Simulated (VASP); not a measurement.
# C (Fd-3m) in VASP: further runs

C is run at these levels: PBE; tasks: vibrations by perturbation theory, elastic constants.

Program: VASP 6.6.1. These are calculated values, not measurements. Logs are shortened: lines on timing, memory, paths and dates and some standing lists are left out, and cuts for length are marked.

### 1 The cell of the first run

It takes space group Fd-3m (No. 227, cubic). The conventional cell has a = 3.595 Å, b = 3.595 Å, c = 3.595 Å, α = 90.00°, β = 90.00°, γ = 90.00°. C (site symmetry -43m) has 4 C at 1.56 Å within 2.1 Å.

### 2 Vibrations by perturbation theory, PBE (phonons at volume x 1.02)

The input, INCAR:

```
SYSTEM = C
ALGO = Normal
EDIFF = 1E-8
ENCUT = 520
GGA = PE
IBRION = 8
ISIF = 2
ISMEAR = 0
LASPH = .True.
LCHARG = .True.
LEPSILON = .True.
LREAL = .False.
LWAVE = .False.
NBANDS = 11
NELM = 80
NSW = 1
PREC = Accurate
SIGMA = 0.01
```

The input, KPOINTS:

```
k-points
0
Gamma
  12 12 12
  0 0 0
```

The input, POSCAR:

```
C
1.0
    0.0000000000      1.7976232272      1.7976232272
    1.7976232272      0.0000000000      1.7976232272
    1.7976232272      1.7976232272      0.0000000000
C
2
Direct
    0.5000000000      0.5000000000      0.5000000000
    0.7500000000      0.7500000000      0.7500000000
```

Potentials or basis: VASP PAW PBE potentials, release 64 (C).

Command:

```sh
> cat potpaw_PBE.64/C/POTCAR > POTCAR
> mpirun -np 1 vasp_std > vasp.out
```

OUTCAR:

```text
SYSTEM = C
   EDIFF = 1E-8
   ENCUT = 520
   GGA = PE
   IBRION = 8
   ISIF = 2
   ISMEAR = 0
   LASPH = .True.
   LEPSILON = .True.
   LREAL = .False.
   NELM = 80
   NSW = 1
   PREC = Accurate

 ion  position               nearest neighbor table
   1  0.500  0.500  0.500-   2 1.56   2 1.56   2 1.56   2 1.56
   2  0.750  0.750  0.750-   1 1.56   1 1.56   1 1.56   1 1.56

  LATTYP: Found a face centered cubic cell.
 ALAT       =     3.5952464544

  Lattice vectors:

 A1 = (   0.0000000000,   1.7976232272,   1.7976232272)
 A2 = (   1.7976232272,   0.0000000000,   1.7976232272)
 A3 = (   1.7976232272,   1.7976232272,   0.0000000000)

Analysis of symmetry for initial positions (statically):
=====================================================================
 Subroutine PRICEL returns:
 Original cell was already a primitive cell.

 Routine SETGRP: Setting up the symmetry group for a
 face centered cubic supercell.

 Subroutine GETGRP returns: Found 48 space group operations
 (whereof 24 operations were pure point group operations)
 out of a pool of 48 trial point group operations.

The static configuration has the point symmetry T_d .
 The point group associated with its full space group is O_h .

Analysis of symmetry for dynamics (positions and initial velocities):
=====================================================================
 Subroutine PRICEL returns:
 Original cell was already a primitive cell.

 Routine SETGRP: Setting up the symmetry group for a
 face centered cubic supercell.

 Subroutine GETGRP returns: Found 48 space group operations
 (whereof 24 operations were pure point group operations)
 out of a pool of 48 trial point group operations.

The dynamic configuration has the point symmetry T_d .
 The point group associated with its full space group is O_h .

 Subroutine INISYM returns: Found 48 space group operations
 (whereof 24 operations are pure point group operations),
 and found     1 'primitive' translations

----------------------------------------------------------------------------------------

                                     Primitive cell

  volume of cell :      11.6179

  direct lattice vectors                    reciprocal lattice vectors
     0.000000000  1.797623227  1.797623227    -0.278145049  0.278145049  0.278145049
     1.797623227  0.000000000  1.797623227     0.278145049 -0.278145049  0.278145049
     1.797623227  1.797623227  0.000000000     0.278145049  0.278145049 -0.278145049

  length of vectors
     2.542223148  2.542223148  2.542223148     0.481761356  0.481761356  0.481761356

  position of ions in fractional coordinates (direct lattice)
     0.500000000  0.500000000  0.500000000
     0.750000000  0.750000000  0.750000000

  ion indices of the primitive-cell ions
   primitive index   ion index
                 1           1
                 2           2

----------------------------------------------------------------------------------------

 KPOINTS: k-points

Automatic generation of k-mesh.
 Grid dimensions read from file:
 generate k-points for:   12   12   12

[... 485 lines left out ...]
 ------------------------------------------------------

 Free energy of the ion-electron system (eV)
  ---------------------------------------------------
  ---------------------------------------------------
  free energy    TOTEN  =        -0.16933088 eV

  energy without entropy =       -0.16933088

------------------------ aborting loop because EDIFF is reached ----------------------------------------

--------------------------------------- Ionic step        2  -------------------------------------------

------------------------ aborting loop because EDIFF is reached ----------------------------------------

--------------------------------------- Ionic step        3  -------------------------------------------

------------------------ aborting loop because EDIFF is reached ----------------------------------------

 PIEZOELECTRIC TENSOR FIELD DIRECTION 3  (e Angst)
 -----------------------------------------------------------------------------
    -0.00010 -0.00000  0.00000           ( -0.00000  0.00000  0.00000)
     0.00000 -0.00010  0.00000           (  0.00000 -0.00000  0.00000)
     0.00000  0.00000 -0.00027           (  0.00000  0.00000 -0.00001)

 PIEZOELECTRIC TENSOR FIELD DIRECTION 3  (C/m^2)
 -----------------------------------------------------------------------------
    -0.00014 -0.00000  0.00000
     0.00000 -0.00014  0.00000
     0.00000  0.00000 -0.00037

--------------------------------------- Ionic step        4  -------------------------------------------

 Free energy of the ion-electron system (eV)
  ---------------------------------------------------
  ---------------------------------------------------
  free energy    TOTEN  =        -0.11127688 eV

  energy without entropy =       -0.11127688

------------------------ aborting loop because EDIFF is reached ----------------------------------------

 INTERNAL STRAIN TENSOR  FOR ION    1  DIRECTION 1   (eV/Angst):
 -----------------------------------------------------------------------------
     0.00497  0.00000  0.00000
     0.00000 -0.00200  1.79502
     0.00000  1.79502 -0.00200

 MACROSCOPIC STATIC DIELECTRIC TENSOR (including local field effects in DFT)
 ------------------------------------------------------
           5.888838     0.000000     0.000000
           0.000000     5.888838     0.000000
          -0.000000    -0.000000     5.888838
 ------------------------------------------------------

 PIEZOELECTRIC TENSOR (including local field effects)  for field in x, y, z        (e  Angst)
          XX          YY          ZZ          XY          YZ          ZX
  --------------------------------------------------------------------------------
  x     0.00000    -0.00000    -0.00000     0.00000    -0.00000    -0.00000
  y    -0.00000     0.00000    -0.00000    -0.00000    -0.00000    -0.00000
  z     0.00000     0.00000     0.00000    -0.00000    -0.00000     0.00000

 PIEZOELECTRIC TENSOR (including local field effects)  for field in x, y, z        (C/m^2)
          XX          YY          ZZ          XY          YZ          ZX
  --------------------------------------------------------------------------------
  x     0.00000    -0.00000    -0.00000     0.00000    -0.00000    -0.00000
  y    -0.00000     0.00000    -0.00000    -0.00000    -0.00000    -0.00000
  z     0.00000     0.00000     0.00000    -0.00000    -0.00000     0.00000

 BORN EFFECTIVE CHARGES (including local field effects) (in |e|, cummulative output)
 ---------------------------------------------------------------------------------
 ion    1
    1     0.00000     0.00000     0.00000
    2     0.00000     0.00000     0.00000
    3    -0.00000    -0.00000     0.00000
 ion    2
    1    -0.00000     0.00000    -0.00000
    2     0.00000    -0.00000    -0.00000
    3     0.00000     0.00000    -0.00000

 INTERNAL STRAIN TENSOR FOR ION    2 for displacements in x,y,z  (eV/Angst):
          X           Y           Z          XY          YZ          ZX
  --------------------------------------------------------------------------------
  x     0.00000    -0.00000    -0.00000     0.00000    -1.79502     0.00000
  y     0.00000    -0.00000     0.00000     0.00000     0.00000    -1.79502
  z    -0.00000    -0.00000     0.00000    -1.79502     0.00000     0.00000

 SECOND DERIVATIVES (NOT SYMMETRIZED)
 ------------------------------------
               1X          1Y          1Z          2X          2Y          2Z
  1X   -35.505995    0.000000    0.000000   35.505995    0.000000    0.000000
  1Y     0.000000  -35.505995    0.000000    0.000000   35.505995    0.000000
  1Z     0.000000    0.000000  -35.505995    0.000000    0.000000   35.505995
  2X    35.505995    0.000000    0.000000  -35.505995    0.000000    0.000000
  2Y     0.000000   35.505995    0.000000    0.000000  -35.505995    0.000000
  2Z     0.000000    0.000000   35.505995    0.000000    0.000000  -35.505995

 Eigenvectors and eigenvalues of the dynamical matrix
 ----------------------------------------------------

   1 f  =   38.012548 THz   238.839883 2PiTHz 1267.962117 cm-1   157.207196 meV
             X         Y         Z           dx          dy          dz
      1.797623  1.797623  1.797623     0.000000    0.285422    0.646942
      2.696435  2.696435  2.696435     0.000000   -0.285422   -0.646942
[... 16 lines left out ...]
   5 f  =    0.000000 THz     0.000000 2PiTHz    0.000000 cm-1     0.000000 meV
             X         Y         Z           dx          dy          dz
      1.797623  1.797623  1.797623     0.707107    0.000000    0.000000
      2.696435  2.696435  2.696435     0.707107    0.000000    0.000000

   6 f/i=    0.000001 THz     0.000004 2PiTHz    0.000020 cm-1     0.000002 meV
             X         Y         Z           dx          dy          dz
      1.797623  1.797623  1.797623     0.000000    0.183608    0.682853
      2.696435  2.696435  2.696435     0.000000    0.183608    0.682853

--------------------------------------------------------------------------------------------------------

 MACROSCOPIC STATIC DIELECTRIC TENSOR IONIC CONTRIBUTION
 ------------------------------------------------------
           0.000000     0.000000     0.000000
           0.000000     0.000000     0.000000
           0.000000     0.000000     0.000000
 ------------------------------------------------------

 ELASTIC MODULI CONTR FROM IONIC RELAXATION (kBar)
 Direction    XX          YY          ZZ          XY          YZ          ZX
 --------------------------------------------------------------------------------
 XX          -0.0000      0.0000      0.0000     -0.0000      0.0000      0.0000
 YY           0.0000     -0.0000      0.0000     -0.0000     -0.0000     -0.0000
 ZZ           0.0000      0.0000     -0.0000      0.0000     -0.0000      0.0000
 XY          -0.0000     -0.0000      0.0000    -12.5148      0.0000      0.0000
 YZ           0.0000     -0.0000     -0.0000      0.0000    -12.5148      0.0000
 ZX           0.0000     -0.0000      0.0000      0.0000      0.0000    -12.5148
 --------------------------------------------------------------------------------

 PIEZOELECTRIC TENSOR IONIC CONTR  for field in x, y, z        (C/m^2)
          XX          YY          ZZ          XY          YZ          ZX
  --------------------------------------------------------------------------------
  x    -0.00000     0.00000     0.00000     0.00000     0.00000     0.00000
  y    -0.00000     0.00000    -0.00000     0.00000     0.00000     0.00000
  z     0.00000     0.00000    -0.00000     0.00000    -0.00000    -0.00000
```

Run time: 1.8 min. Hardware: 1 thread of Intel Xeon Platinum 8259CL at 2.50GHz (Skylake/Cascade Lake), shared host; peak memory 0.19 GiB.

Results:

```
Electronic dielectric tensor (diagonal) : 5.89
Born charges (mean of the diagonal)     : C +0.00 e
Highest phonon frequency at Γ           : 1268 cm⁻¹
```

Phonon frequencies in cm⁻¹ (negative: imaginary):
```
              q point           frequencies
(0.000, 0.000, 0.000)  0 0 0 1268 1268 1268
```

Electronic dielectric tensor:
```
5.89 0.00 0.00
0.00 5.89 0.00
0.00 0.00 5.89
```

Born effective charge tensors (e):
atom 1, C
```
0.00 0.00 0.00
0.00 0.00 0.00
0.00 0.00 0.00
```
atom 2, C
```
0.00 0.00 0.00
0.00 0.00 0.00
0.00 0.00 0.00
```

Caveat: the cell differs from its parent crystal (phonons at volume x 1.02); the cell wasn't relaxed at this level first, which shifts response properties.

### 3 Elastic constants, PBE

This run uses another cell than the first one, of 5.51 Å³/atom, 0.949 times its volume.

The input, INCAR:

```
  PREC = Accurate
  ENCUT = 600
  EDIFF = 1E-8
  ISMEAR = 0
  SIGMA = 0.01
  LREAL = False
  LASPH = True
  NELM = 60
  ALGO = Normal
  ISIF = 3
  LWAVE = False
  LCHARG = True
  GGA = PE
  IBRION = 6
  NFREE = 2
  POTIM = 0.015
  NSW = 1
```

The input, KPOINTS:

```
regular mesh
0
Gamma
  12 12 12
```

The input, POSCAR:

```
C
1.0
    0.0000000000      1.7664893600      1.7664893600
    1.7664893600      0.0000000000      1.7664893600
    1.7664893600      1.7664893600      0.0000000000
C
2
Direct
    0.5000000000      0.5000000000      0.5000000000
    0.7500000000      0.7500000000      0.7500000000
```

Potentials or basis: VASP PAW PBE potentials, release 64 (C).

Command:

```sh
> cat potpaw_PBE.64/C/POTCAR > POTCAR
> mpirun -np 1 vasp_std > vasp.out
```

OUTCAR:

```text
PREC = Accurate
   ENCUT = 600
   EDIFF = 1E-8
   ISMEAR = 0
   LREAL = False
   LASPH = True
   NELM = 60
   ISIF = 3
   GGA = PE
   IBRION = 6
   NFREE = 2
   POTIM = 0.015
   NSW = 1

 ion  position               nearest neighbor table
   1  0.500  0.500  0.500-   2 1.53   2 1.53   2 1.53   2 1.53
   2  0.750  0.750  0.750-   1 1.53   1 1.53   1 1.53   1 1.53

[... 715 lines left out ...]
      1.766489  1.766489  1.766489     0.000000   -0.707107    0.000000
      2.649734  2.649734  2.649734     0.000000    0.707107    0.000000
[... 21 lines left out ...]
   6 f  =    0.000000 THz     0.000000 2PiTHz    0.000000 cm-1     0.000000 meV
             X         Y         Z           dx          dy          dz
      1.766489  1.766489  1.766489     0.000000    0.000000    0.707107
      2.649734  2.649734  2.649734     0.000000    0.000000    0.707107

--------------------------------------------------------------------------------------------------------

 ELASTIC MODULI CONTR FROM IONIC RELAXATION (kBar)
 Direction    XX          YY          ZZ          XY          YZ          ZX
 --------------------------------------------------------------------------------
 XX          -0.0000     -0.0000     -0.0000      0.0000      0.0000      0.0000
 YY          -0.0000     -0.0000     -0.0000      0.0000      0.0000      0.0000
 ZZ          -0.0000     -0.0000     -0.0000      0.0000      0.0000      0.0000
 XY           0.0000      0.0000      0.0000    -82.1919      0.0000      0.0000
 YZ           0.0000      0.0000      0.0000      0.0000    -82.1919      0.0000
 ZX           0.0000      0.0000      0.0000      0.0000      0.0000    -82.1919
 --------------------------------------------------------------------------------

 TOTAL ELASTIC MODULI (kBar)
 Direction    XX          YY          ZZ          XY          YZ          ZX
 --------------------------------------------------------------------------------
 XX       11107.0202   1528.4296   1528.4296      0.0000     -0.0000     -0.0000
 YY        1528.4296  11107.0202   1528.4296      0.0000      0.0000      0.0000
 ZZ        1528.4296   1528.4296  11107.0202     -0.0000      0.0000      0.0000
 XY           0.0000      0.0000     -0.0000   6019.1238      0.0000      0.0000
 YZ          -0.0000      0.0000      0.0000      0.0000   6019.1238      0.0000
 ZX          -0.0000      0.0000      0.0000      0.0000      0.0000   6019.1238
 --------------------------------------------------------------------------------
```

stdout:

```text
POSCAR found type information on POSCAR C
 POSCAR found :  1 types and       2 ions
 scaLAPACK will be used
 LDA part: xc-table for (Slater+PW92), standard interpolation
 POSCAR, INCAR and KPOINTS ok, starting setup
 FFT: planning ... GRIDC
 FFT: planning ... GRID_SOFT
 FFT: planning ... GRID
 WAVECAR not read
 entering main loop
 Found     1 degrees of freedom:
 Adding 6 more for cell shape distortion
 Finite differences POTIM= 0.01500 DOF=   7
 bond charge predicted
 Finite differences progress:
 bond charge predicted
 Finite differences progress:
 bond charge predicted
 Finite differences progress:
 bond charge predicted
 Finite differences progress:
 bond charge predicted
 Finite differences progress:
 bond charge predicted
 Finite differences progress:
 bond charge predicted
 Finite differences progress:
 bond charge predicted
 Finite differences progress:
 bond charge predicted
 Finite differences progress:
 bond charge predicted
 Finite differences progress:
 bond charge predicted
 Finite differences progress:
 bond charge predicted
 Finite differences progress:
 bond charge predicted
 Finite differences progress:
 bond charge predicted
 Finite differences progress:
```

It took 3.2 min on 1 thread of Intel Xeon Platinum 8259CL at 2.50GHz (Skylake/Cascade Lake), shared host; peak memory 0.19 GiB.

Results:

- Elastic constants C11, C12, C44: 1126, 168, 602 GPa
- Voigt bulk modulus: 487 GPa
- Highest phonon frequency at Γ: 1336 cm⁻¹

Phonon frequencies in cm⁻¹ (negative: imaginary):
| q point | frequencies |
| --- | --- |
| (0.000, 0.000, 0.000) | 0 0 0 1336 1336 1336 |

Elastic tensor in Voigt notation (GPa, in the Cartesian axes of the cell as first typed):
```
1126  168  168    0    0    0
 168 1126  168    0    0    0
 168  168 1126    0    0    0
   0    0    0  602    0    0
   0    0    0    0  602    0
   0    0    0    0    0  602
```

Clamped-ion elastic tensor (GPa):
```
1126  168  168    0    0    0
 168 1126  168    0    0    0
 168  168 1126    0    0    0
   0    0    0  610    0    0
   0    0    0    0  610    0
   0    0    0    0    0  610
```

Note on the elastic constants: the cell is under a pressure of 15.1 GPa, the mean of the first three numbers on the first "in kB" line of OUTCAR. By convention, VASP's IBRION = 6 tables give the curvature of the energy in logarithmic strain, while the moduli and stability follow from the slopes of stress against strain. In a stressed cell the two differ by the pressure in the nine constants of the upper-left block (C11, C12, …, C33). So 15.1 GPa was added to those nine, and the others, such as C44, are unchanged. That makes C11 1126 GPa in place of 1111, and the Voigt bulk modulus 487 GPa in place of 472. The table in the OUTCAR excerpt is as VASP printed it.

Caveat: the cell is under stress, which shifts elastic constants.

(Part 1 of 2 ends here.)
